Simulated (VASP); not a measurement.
Wanted: the native input for a VASP 6.6.1 run.

```yaml
Task: single point
Functional: PBEsol
Potentials_or_basis: VASP PAW PBE potentials, release 64 (Ga_d, Sb)
Cutoff: 500 eV
k_mesh: 12 × 12 × 12
Occupations: fermi-dirac, width 0.15 eV
Spin: no spin polarisation
Dipole_correction: no
Further_INCAR_settings: ALGO = Normal; EDIFF = 1e-06; NBANDS = 16
```

The structure of GaSb lies in POSCAR:

```
GaSb
1.0
    0.0000000000      3.0564647018      3.0564647018
    3.0564647018      0.0000000000      3.0564647018
    3.0564647018      3.0564647018      0.0000000000
Ga Sb
1 1
Direct
    0.0000000000      0.0000000000      0.0000000000
    0.2500000000      0.2500000000      0.2500000000
```

One way to write it, as run:

INCAR

```
SYSTEM = GaSb
  PREC = Accurate
  ENCUT = 500
  EDIFF = 1E-6
  ISMEAR = -1
  SIGMA = 0.15
  LREAL = .FALSE.
  LASPH = .TRUE.
  NELM = 120
  ALGO = Normal
  ISIF = 2
  LWAVE = .FALSE.
  LCHARG = .TRUE.
  GGA = PS
  LELF = .TRUE.
  LVHAR = .TRUE.
  NBANDS = 16
  GGA_COMPAT = .FALSE.
```

KPOINTS

```
regular mesh
0
G
  12 12 12
  0 0 0
```

Potentials or basis: VASP PAW PBE potentials, release 64 (Ga_d, Sb).

Command:

```console
$ cat potpaw_PBE.64/Ga_d/POTCAR potpaw_PBE.64/Sb/POTCAR > POTCAR
$ mpirun -np 1 vasp_std > vasp.out
```

It gave:

```
Pressure               : 0.1 GPa
Band gap on the k mesh : 0.01 eV
```

Caveat: the smearing spreads over this small gap; semilocal functionals underestimate gaps, and a narrow one can read as zero; the PAW data sets were made with another functional, which shifts forces and pressure a little; spin-orbit coupling is left out, which moves the levels of the heavy elements.

Wall time 29 s on 1 thread of Intel(R) Xeon(R) Platinum 8259CL CPU @ 2.50GHz (Skylake/Cascade Lake), on a shared host, peak memory 0.21 GiB.
